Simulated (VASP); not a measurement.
Write the native input for VASP 6.6.1 that does the following.

```yaml
Task: single point
Functional: PBE
Potentials_or_basis: VASP PAW PBE potentials, release 64 (Ta_pv, Al, B)
Cutoff: 500 eV
k_mesh: 4 × 4 × 3
Occupations: gaussian, width 0.2 eV
Spin: no spin polarisation
Dipole_correction: no
Further_INCAR_settings: ALGO = Normal; EDIFF = 1e-06; NBANDS = 42
```

The structure of Ta5AlB2 lies in POSCAR:

```
Ta5AlB2
1.0
    4.5652221443      0.0000000000      0.0000000000
   -2.2826110722      3.9535983509      0.0000000000
    0.0000000000      0.0000000000      7.1106071270
Ta Al B
5 1 2
Direct
    0.3333333333      0.6666666667      0.1981650469
    0.6666666667      0.3333333333      0.1981650469
    0.6666666667      0.3333333333      0.8018349531
    0.3333333333      0.6666666667      0.8018349531
    0.0000000000      0.0000000000      0.5000000000
    0.0000000000      0.0000000000      0.0000000000
    0.3333333333      0.6666666667      0.5000000000
    0.6666666667      0.3333333333      0.5000000000
```

The cell was generated, and may not be a known phase.

The input as run:

INCAR

```
SYSTEM = Ta5AlB2
ALGO = Normal ; EDIFF = 1E-6
ENCUT = 500 ; GGA = PE
GGA_COMPAT = .False. ; ISIF = 2
ISMEAR = 0 ; LASPH = .True.
LCHARG = .False. ; LREAL = .False.
LWAVE = .False. ; NBANDS = 42
NELM = 120 ; PREC = Accurate
SIGMA = 0.2
```

KPOINTS

```
k-points
0
Gamma
  4 4 3
  0 0 0
```

Potentials or basis: VASP PAW PBE potentials, release 64 (Ta_pv, Al, B).

Command:

```sh
$ cat potpaw_PBE.64/Ta_pv/POTCAR potpaw_PBE.64/Al/POTCAR potpaw_PBE.64/B/POTCAR > POTCAR
$ mpirun -np 1 vasp_std > vasp.out
```

Results of the run:

```
Pressure               : 0.3 GPa
Largest force          : 0.068 eV/Å
Band gap on the k mesh : zero (bands 32 and 33 overlap by 0.65 eV)
```

Caveat: the k points lie up to 0.40 Å⁻¹ apart, too coarse for converged energies and pressures of a metal; spin-orbit coupling is left out, which moves the levels of the heavy elements.

Wall time 59 s on 1 thread of Intel Xeon 8481C, with other jobs on the host, peak memory 0.26 GiB.
